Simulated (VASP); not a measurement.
# RbPdCl3 (Pm-3m) in VASP: single point with LDA

Aim: the single point of RbPdCl3 with LDA.

Program: VASP 6.6.1. These are calculated values, not measurements. Logs are shortened: lines on timing, memory, paths and dates and some standing lists are left out, and cuts for length are marked.

## Step 1: The cell of the first run

The structure is cubic, space group Pm-3m (No. 221). The conventional cell has a = 4.847 Å, b = 4.847 Å, c = 4.847 Å, α = 90.00°, β = 90.00°, γ = 90.00°. Rb (site symmetry m-3m) has 12 Cl at 3.43 Å and 8 Pd at 4.20 Å within 4.5 Å. Within 3.2 Å of Pd (site symmetry m-3m) lie 6 Cl at 2.42 Å. Cl (site symmetry 4/mmm) has 2 Pd at 2.42 Å within 3.2 Å.

## Step 2: Single point, LDA

Input file INCAR:

```
ALGO = Normal
EDIFF = 1E-6
ENCUT = 500
GGA_COMPAT = False
ISIF = 2
ISMEAR = -1
LASPH = True
LCHARG = False
LREAL = False
LWAVE = False
NBANDS = 28
NELM = 120
PREC = Accurate
SIGMA = 0.1
```

Input file KPOINTS:

```
k-points
0
Gamma
  5 5 5
```

Input file POSCAR:

```
RbPdCl3
1.0
    4.8466688025      0.0000000000      0.0000000000
    0.0000000000      4.8466688025      0.0000000000
    0.0000000000      0.0000000000      4.8466688025
Rb Pd Cl
1 1 3
Direct
    0.0000000000      0.0000000000      0.0000000000
    0.5000000000      0.5000000000      0.5000000000
    0.0000000000      0.5000000000      0.5000000000
    0.5000000000      0.0000000000      0.5000000000
    0.5000000000      0.5000000000      0.0000000000
```

Potentials or basis: VASP PAW LDA potentials, release 64 (Rb_sv, Pd, Cl).

Launch:

```
> cat potpaw_LDA.64/Rb_sv/POTCAR potpaw_LDA.64/Pd/POTCAR potpaw_LDA.64/Cl/POTCAR > POTCAR
> mpirun -np 1 vasp_std > vasp.out
```

OUTCAR:

```text
EDIFF = 1E-6
   ENCUT = 500
   ISIF = 2
   ISMEAR = -1
   LASPH = True
   LREAL = False
   NELM = 120
   PREC = Accurate

 ion  position               nearest neighbor table
   1  0.000  0.000  0.000-   3 3.43   4 3.43   5 3.43   3 3.43   4 3.43   3 3.43   5 3.43   3 3.43
                             4 3.43   5 3.43   4 3.43   5 3.43   2 4.20   2 4.20   2 4.20   2 4.20
   2  0.500  0.500  0.500-   3 2.42   4 2.42   5 2.42   5 2.42   4 2.42   3 2.42   1 4.20   1 4.20
                             1 4.20   1 4.20   1 4.20   1 4.20   1 4.20   1 4.20
   3  0.000  0.500  0.500-   2 2.42   2 2.42   1 3.43   1 3.43   1 3.43   1 3.43
   4  0.500  0.000  0.500-   2 2.42   2 2.42   1 3.43   1 3.43   1 3.43   1 3.43
   5  0.500  0.500  0.000-   2 2.42   2 2.42   1 3.43   1 3.43   1 3.43   1 3.43

  LATTYP: Found a simple cubic cell.
 ALAT       =     4.8466688025

  Lattice vectors:

 A1 = (   4.8466688025,   0.0000000000,   0.0000000000)
 A2 = (   0.0000000000,   4.8466688025,   0.0000000000)
 A3 = (   0.0000000000,   0.0000000000,   4.8466688025)

Analysis of symmetry for initial positions (statically):
=====================================================================
 Subroutine PRICEL returns:
 Original cell was already a primitive cell.

 Routine SETGRP: Setting up the symmetry group for a
 simple cubic supercell.

 Subroutine GETGRP returns: Found 48 space group operations
 (whereof 48 operations were pure point group operations)
 out of a pool of 48 trial point group operations.

The static configuration has the point symmetry O_h .

Analysis of symmetry for dynamics (positions and initial velocities):
=====================================================================
 Subroutine PRICEL returns:
 Original cell was already a primitive cell.

 Routine SETGRP: Setting up the symmetry group for a
 simple cubic supercell.

 Subroutine GETGRP returns: Found 48 space group operations
 (whereof 48 operations were pure point group operations)
 out of a pool of 48 trial point group operations.

The dynamic configuration has the point symmetry O_h .

 Subroutine INISYM returns: Found 48 space group operations
 (whereof 48 operations are pure point group operations),
 and found     1 'primitive' translations

----------------------------------------------------------------------------------------

                                     Primitive cell

  volume of cell :     113.8492

  direct lattice vectors                    reciprocal lattice vectors
     4.846668802  0.000000000  0.000000000     0.206327282  0.000000000  0.000000000
     0.000000000  4.846668802  0.000000000     0.000000000  0.206327282  0.000000000
     0.000000000  0.000000000  4.846668802     0.000000000  0.000000000  0.206327282

  length of vectors
     4.846668802  4.846668802  4.846668802     0.206327282  0.206327282  0.206327282

  position of ions in fractional coordinates (direct lattice)
     0.000000000  0.000000000  0.000000000
     0.500000000  0.500000000  0.500000000
     0.000000000  0.500000000  0.500000000
     0.500000000  0.000000000  0.500000000
     0.500000000  0.500000000  0.000000000

  ion indices of the primitive-cell ions
   primitive index   ion index
                 1           1
                 2           2
                 3           3
                 4           4
                 5           5

----------------------------------------------------------------------------------------

 KPOINTS: k-points

Automatic generation of k-mesh.
 Grid dimensions read from file:
 generate k-points for:    5    5    5

 Generating k-lattice:

  Cartesian coordinates                     Fractional coordinates (reciprocal lattice)
     0.041265456  0.000000000  0.000000000     0.200000000  0.000000000  0.000000000
     0.000000000  0.041265456  0.000000000     0.000000000  0.200000000  0.000000000
     0.000000000  0.000000000  0.041265456     0.000000000  0.000000000  0.200000000

  Length of vectors
     0.041265456  0.041265456  0.041265456

  Shift w.r.t. Gamma in fractional coordinates (k-lattice)
     0.000000000  0.000000000  0.000000000

 Subroutine IBZKPT returns following result:
 ===========================================

 Found     10 irreducible k-points:

 Following reciprocal coordinates:
            Coordinates               Weight
  0.000000  0.000000  0.000000      1.000000
  0.200000  0.000000  0.000000      6.000000
  0.400000  0.000000  0.000000      6.000000
  0.200000  0.200000  0.000000     12.000000
  0.400000  0.200000  0.000000     24.000000
  0.400000  0.400000  0.000000     12.000000
  0.200000  0.200000  0.200000      8.000000
  0.400000  0.200000  0.200000     24.000000
  0.400000  0.400000  0.200000     24.000000
  0.400000  0.400000  0.400000      8.000000
   k-points           NKPTS =     10   k-points in BZ     NKDIM =     10   number of bands    NBANDS=     28
   number of dos      NEDOS =    301   number of ions     NIONS =      5
   total plane-waves  NPLWV =  46656
   dimension x,y,z NGX =    36 NGY =   36 NGZ =   36
   dimension x,y,z NGXF=    72 NGYF=   72 NGZF=   72
   ions per type =               1   1   3
   NGX,Y,Z   is equivalent  to a cutoff of  12.35, 12.35, 12.35 a.u.
   NGXF,Y,Z  is equivalent  to a cutoff of  24.70, 24.70, 24.70 a.u.
 SYSTEM =  unknown system
   PREC   = accura    normal or accurate (medium, high low for compatibility)
   ISTART =      0    job   : 0-new  1-cont  2-samecut
   ICHARG =      2    charge: 1-file 2-atom 10-const
   ISPIN  =      1    spin polarized calculation?
   LNONCOLLINEAR =      F non collinear calculations
   LSORBIT =      F    spin-orbit coupling
   LASPH  =      T    aspherical Exc in radial PAW
   ENCUT  =  500.0 eV  36.75 Ry    6.06 a.u.   8.84  8.84  8.84*2*pi/ulx,y,z
   NELM   =    120;   NELMIN=  2; NELMDL= -5     # of ELM steps
   EDIFF  = 0.1E-05   stopping-criterion for ELM
   LREAL  =      F    real-space projection
   EDIFFG = 0.1E-04   stopping-criterion for IOM
   NSW    =      0    number of steps for IOM
   IBRION =     -1    ionic relax: 0-MD 1-quasi-New 2-CG
   NFREE  =      0    steps in history (QN), initial steepest desc. (CG)
   ISIF   =      2    stress and relaxation
   ISYM   =      2    0-nonsym 1-usesym 2-fastsym
   POTIM  = 0.5000    time-step for ionic-motion
   TEBEG  =    0.0;   TEEND  =   0.0 temperature during run
   PSTRESS=    0.0 pullay stress
   NELECT =      40.0000    total number of electrons
   NUPDOWN=      -1.0000    fix difference up-down
   EMIN   =  10.00;   EMAX   =-10.00  energy-range for DOS
   EFERMI =   0.00;   METHOD = LEGACY
   ISMEAR =    -1;   SIGMA  =   0.10  broadening in eV -4-tet -1-fermi 0-gaus
   EFERMI_NEDOS =   21; number of points for ismear=-14 and -15
   IALGO  =     38    algorithm
   IMIX   =      4    mixing-type and parameters
     AMIX     =   0.40;   BMIX     =  1.00
     AMIX_MAG =   1.60;   BMIX_MAG =  1.00
  volume/ion in A,a.u.               =      22.77       153.66
  Fermi-wavevector in a.u.,A,eV,Ry     =   1.155185  2.182983 18.156322  1.334452
  Thomas-Fermi vector in A             =   2.291815
   LORBIT       =      0    0 simple, 1 ext, 2 COOP (PROOUT), +10 PAW based schemes
   GGA     = CA    functional components
   LHFCALC =     F    Hartree Fock is set to
   AEXX    =    0.0000 exact exchange contribution
   IVDW    =     0    specifies the selected vdW correction
   LEPSILON=     F    determine dielectric tensor
   LRPA    =     F    only Hartree local field effects (RPA)
 non-spin polarized calculation
  energy-cutoff  :      500.00
  volume of cell :      113.85
 maximum number of plane-waves:      2945
 NGX is ok and might be reduce to    36

 number of electron      39.9999985 magnetization

 Free energy of the ion-electron system (eV)
  ---------------------------------------------------
  ext. energy  EPLUGINS =         0.00000000
  ---------------------------------------------------
  free energy    TOTEN  =       -20.10021883 eV

  energy without entropy =      -20.04681313  energy(sigma->0) =      -20.07351598

 E-fermi :   2.6036     XC(G=0):  -9.8378

 val. band max:        2.4462161942   @ k =   0.2000   0.2000   0.0000
 cond. band min:       2.7260164861   @ k =   0.4000   0.4000   0.2000
 fundamental gap:      0.2798002919
 Fermi energy:         2.6035645138

 k-point     1 :       0.0000    0.0000    0.0000
  band No.  band energies     occupation
      1     -22.6128      2.00000
      2     -12.8098      2.00000
      3     -11.9164      2.00000
      4     -11.9164      2.00000
      5      -6.8543      2.00000
      6      -6.8543      2.00000
[... 20 lines left out ...]
     27       9.5842      0.00000
     28       9.5842      0.00000

 k-point     2 :       0.2000    0.0000    0.0000
  band No.  band energies     occupation
      1     -22.6112      2.00000
      2     -12.7383      2.00000
      3     -11.9524      2.00000
      4     -11.9121      2.00000
      5      -6.8415      2.00000
      6      -6.8415      2.00000
[... 20 lines left out ...]
     27       9.9845      0.00000
     28       9.9845      0.00000

 k-point     3 :       0.4000    0.0000    0.0000
  band No.  band energies     occupation
      1     -22.6086      2.00000
      2     -12.6064      2.00000
      3     -12.0230      2.00000
      4     -11.9050      2.00000
      5      -6.8204      2.00000
      6      -6.8204      2.00000
[... 20 lines left out ...]
     27      10.9923      0.00000
     28      10.9923      0.00000

 k-point     4 :       0.2000    0.2000    0.0000
  band No.  band energies     occupation
      1     -22.6097      2.00000
      2     -12.6621      2.00000
      3     -11.9645      2.00000
      4     -11.9282      2.00000
      5      -6.8468      2.00000
      6      -6.8289      2.00000
[... 20 lines left out ...]
     27      10.1497      0.00000
     28      10.3926      0.00000

 k-point     5 :       0.4000    0.2000    0.0000
  band No.  band energies     occupation
      1     -22.6073      2.00000
      2     -12.5177      2.00000
      3     -12.0268      2.00000
      4     -11.9291      2.00000
      5      -6.8304      2.00000
      6      -6.8082      2.00000
[... 20 lines left out ...]
     27      11.0674      0.00000
     28      11.0937      0.00000

 k-point     6 :       0.4000    0.4000    0.0000
  band No.  band energies     occupation
      1     -22.6050      2.00000
      2     -12.3333      2.00000
      3     -12.0391      2.00000
      4     -11.9995      2.00000
      5      -6.8392      2.00000
      6      -6.8208      2.00000
[... 20 lines left out ...]
     27      10.9287      0.00000
     28      10.9647      0.00000

 k-point     7 :       0.2000    0.2000    0.2000
  band No.  band energies     occupation
      1     -22.6083      2.00000
      2     -12.5838      2.00000
      3     -11.9568      2.00000
      4     -11.9568      2.00000
      5      -6.8553      2.00000
      6      -6.8553      2.00000
[... 20 lines left out ...]
     27      10.4736      0.00000
     28      10.4736      0.00000

 k-point     8 :       0.4000    0.2000    0.2000
  band No.  band energies     occupation
      1     -22.6060      2.00000
      2     -12.4327      2.00000
      3     -12.0240      2.00000
      4     -11.9443      2.00000
      5      -6.8695      2.00000
      6      -6.8370      2.00000
[... 20 lines left out ...]
     27      10.6674      0.00000
     28      10.9719      0.00000

 k-point     9 :       0.4000    0.4000    0.2000
  band No.  band energies     occupation
      1     -22.6039      2.00000
      2     -12.2573      2.00000
      3     -12.0264      2.00000
      4     -11.9953      2.00000
      5      -6.8860      2.00000
      6      -6.8815      2.00000
[... 20 lines left out ...]
     27      10.7643      0.00000
     28      11.0131      0.00000

 k-point    10 :       0.4000    0.4000    0.4000
  band No.  band energies     occupation
      1     -22.6019      2.00000
      2     -12.1111      2.00000
      3     -12.0056      2.00000
      4     -12.0056      2.00000
      5      -6.9499      2.00000
      6      -6.9499      2.00000
[... 20 lines left out ...]
     27      11.3544      0.00000
     28      11.3544      0.00000

------------------------ aborting loop because EDIFF is reached ----------------------------------------

  FORCE on cell =-STRESS in cart. coord.  units (eV):
  Direction    XX          YY          ZZ          XY          YZ          ZX
  --------------------------------------------------------------------------------------
  -------------------------------------------------------------------------------------
  Total       -0.6417760     -0.6417760     -0.6417760      0.0000000     -0.0000000      0.0000000
  in kB       -9.0315864     -9.0315864     -9.0315864      0.0000000     -0.0000000      0.0000000
  external PRESSURE =      -9.0315864 kB  Pullay stress =       0.0000000 kB

 VOLUME and BASIS-vectors are now :
 -----------------------------------------------------------------------------
  energy-cutoff  :      500.00
  volume of cell :      113.85
      direct lattice vectors                 reciprocal lattice vectors
     4.846668802  0.000000000  0.000000000     0.206327282  0.000000000  0.000000000
     0.000000000  4.846668802  0.000000000     0.000000000  0.206327282  0.000000000
     0.000000000  0.000000000  4.846668802     0.000000000  0.000000000  0.206327282

 POSITION                                       TOTAL-FORCE (eV/Angst)
 -----------------------------------------------------------------------------------
      0.00000      0.00000      0.00000         0.000000      0.000000      0.000000
      2.42333      2.42333      2.42333         0.000000      0.000000      0.000000
      0.00000      2.42333      2.42333         0.000000      0.000000      0.000000
      2.42333      0.00000      2.42333         0.000000      0.000000      0.000000
      2.42333      2.42333      0.00000         0.000000      0.000000      0.000000
 -----------------------------------------------------------------------------------
    total drift:                                0.000000      0.000000      0.000000

  FREE ENERGIE OF THE ION-ELECTRON SYSTEM (eV)
  ---------------------------------------------------
  free  energy   TOTEN  =       -20.1002188331 eV

  energy  without entropy=      -20.0468131338  energy(sigma->0) =      -20.07351598
```

Run time: 30 s. Hardware: 1 thread of Intel Xeon (Emerald Rapids), shared host; peak memory 0.18 GiB.

What came out:

| Quantity | Value |
| --- | --- |
| Free energy | -20.1002 eV |
| Pressure | -0.9 GPa |
| Band gap on the k mesh | zero (bands 20 and 21 overlap by 3.66 eV) |

The gap in the log of VASP goes by the Fermi energy; the results here count the filled bands.